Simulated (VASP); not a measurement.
Wanted: the native input for a VASP 6.6.1 run.

* Task: single point
* Functional: PBEsol
* Potentials or basis: VASP PAW PBE potentials, release 64 (S)
* Cutoff: 500 eV
* k mesh: 15 × 15 × 8
* Occupations: fermi-dirac, width 0.05 eV
* Spin: no spin polarisation
* Dipole correction: no
* Further INCAR settings: ALGO = Normal; EDIFF = 1e-06; NBANDS = 13

The structure of S lies in POSCAR:

```
S
1.0
    2.3664776461      0.0000000000      0.0000000000
   -1.1832388231      2.0494297590      0.0000000000
    0.0000000000      0.0000000000      3.2988760482
S
2
Direct
    0.3333333333      0.6666666667      0.2500000000
    0.6666666667      0.3333333333      0.7500000000
```

This isn't the form of S at room conditions, which is orthorhombic, of S8 rings.

One way to write it, as run:

INCAR

```
PREC     = Accurate       # precision mode
ENCUT    = 500            # plane-wave cutoff, eV
EDIFF    = 1E-6           # SCF threshold, eV
ISMEAR   = -1             # smearing method
SIGMA    = 0.05           # smearing width, eV
LREAL    = False          # projectors in reciprocal space
LASPH    = True           # aspherical terms in the spheres
NELM     = 120            # most SCF steps
ALGO     = Normal         # electronic algorithm
ISIF     = 2              # what is computed and relaxed
LWAVE    = False          # write WAVECAR
LCHARG   = False          # write CHGCAR
GGA      = PS             # functional
NBANDS   = 13             # bands
GGA_COMPAT= False
```

KPOINTS

```
Automatic mesh
0
Gamma
  15 15 8
```

Potentials or basis: VASP PAW PBE potentials, release 64 (S).

Command:

```bash
$ cat potpaw_PBE.64/S/POTCAR > POTCAR
$ mpirun -np 1 vasp_std > vasp.out
```

It gave:

```
Pressure               : 206.0 GPa
Band gap on the k mesh : zero (bands 6 and 7 overlap by 10.15 eV)
```

Caveat: the cell stands under pressure; the PAW data sets were made with another functional, which shifts forces and pressure a little.

Run time: 20 s on 1 thread of Intel(R) Xeon(R) Processor (Emerald Rapids), on a shared host, peak memory 0.13 GiB.
